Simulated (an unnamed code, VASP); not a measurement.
# One calculation of Ti, two programs

```
CELL_PARAMETERS angstrom
2.95100 0.00000 0.00000
-1.47550 2.55564 0.00000
0.00000 0.00000 32.73600
ATOMIC_POSITIONS crystal
Ti 0.00000 0.00000 0.23299
Ti 0.33333 0.66667 0.29595
Ti 0.00000 0.00000 0.36538
Ti 0.33333 0.66667 0.43240
Ti 0.00000 0.00000 0.50000
Ti 0.33333 0.66667 0.56760
Ti 0.00000 0.00000 0.63462
Ti 0.33333 0.66667 0.70405
Ti 0.00000 0.00000 0.76701
```

Alike in both runs: functional LDA; k mesh 18 × 18 × 1; occupations gaussian, width 0.1 eV; no spin polarisation.

The unnamed code relaxed the structure, and its values are those at the end. VASP's run is a single point on that final structure, the one shown.

|  | VASP | unnamed code |
| --- | --- | --- |
| version | VASP 6.6.1 | unnamed code |
| potentials or method | VASP PAW LDA potentials, release 64 (Ti_sv) | scalar-relativistic, plane waves, PAW |
| plane-wave cutoff (eV) | 400 | 420 |
| valence electrons in the cell | 108 | 108 |

```tsv
	VASP	unnamed code	unnamed code less VASP
gap on the k mesh at the Fermi level (eV)	none	none	-
rms of the force components (eV/Å)	0.006	0.003	-0.0029
```

LDA's correlation is that of Perdew and Zunger in VASP and of Perdew and Wang (1992) in the unnamed code. A gap of «none» marks a metal or a gap that the smearing closes. The unnamed code's warnings: vacuum density over bound, xc potential rough in thin density.

Time and hardware:

- unnamed code: 111 s of wall time on 4 threads of an Arm Neoverse V2, started by `dft run input.yaml --threads 4 --pin off --max-ram 16384MiB --backend cpu --events-out ev --progress --plain --runs-dir out`.

Each run was timed once on a host shared with other jobs, which can slow it. The unnamed code's time covers its whole relaxation, of 5 steps. The unnamed code was a development build. These times show the scale of the cost.
